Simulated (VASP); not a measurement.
Wanted: the native input for a VASP 6.6.1 run.

```yaml
Task: single point
Functional: PBEsol
Potentials_or_basis: VASP PAW PBE potentials, release 64 (Pt)
Cutoff: 520 eV
k_mesh: 13 × 13 × 1
Occupations: fermi-dirac, width 0.08 eV
Spin: no spin polarisation
Dipole_correction: yes
Electric_field_eV/Å: -0.1 eV/Å
Further_INCAR_settings: ALGO = Normal; EDIFF = 1e-06; NBANDS = 33; EFIELD = -0.1
```

The structure of Pt lies in POSCAR:

```
Pt
1.0
    2.7712080012      0.0000000000      0.0000000000
    0.0000000000      2.7712080012      0.0000000000
    0.0000000000      0.0000000000     23.8382000000
Pt
5
Direct
    0.0000000000      0.0000000000      0.3382467083
    0.5000000000      0.5000000000      0.4182364288
    0.0000000000      0.0000000000      0.5000000000
    0.5000000000      0.5000000000      0.5817635707
    0.0000000000      0.0000000000      0.6617532922
```

These files were run (other wordings do the same):

INCAR

```
PREC = Accurate ; ENCUT = 520
EDIFF = 1E-6 ; ISMEAR = -1
SIGMA = 0.08 ; LREAL = F
LASPH = T ; NELM = 100
ALGO = Normal ; ISIF = 2
LWAVE = F ; LCHARG = T
LDIPOL = T ; IDIPOL = 3
DIPOL = 0.5 0.5 0.500 ; GGA = PS
LELF = T ; LVHAR = T
LVACPOTAV = T ; EFIELD = -0.1
NBANDS = 33
```

KPOINTS

```
Automatic mesh
0
Gamma
  13 13 1
```

Potentials or basis: VASP PAW PBE potentials, release 64 (Pt).

Launch:

```sh
$ cat potpaw_PBE.64/Pt/POTCAR > POTCAR
$ mpirun -np 1 vasp_std > vasp.out
```

It gave:

| Property | Result |
| --- | --- |
| Largest force | 0.015 eV/Å |
| Band gap on the k mesh | zero (bands 25 and 26 overlap by 1.38 eV) |

Caveat: the PAW data sets were made with another functional, which shifts forces and pressure a little; spin-orbit coupling is left out, which moves the levels of the heavy elements.

Wall time 3.7 min on 1 thread of Intel(R) Xeon(R) 6975P-C (Granite Rapids), with other jobs on the host, peak memory 0.36 GiB.
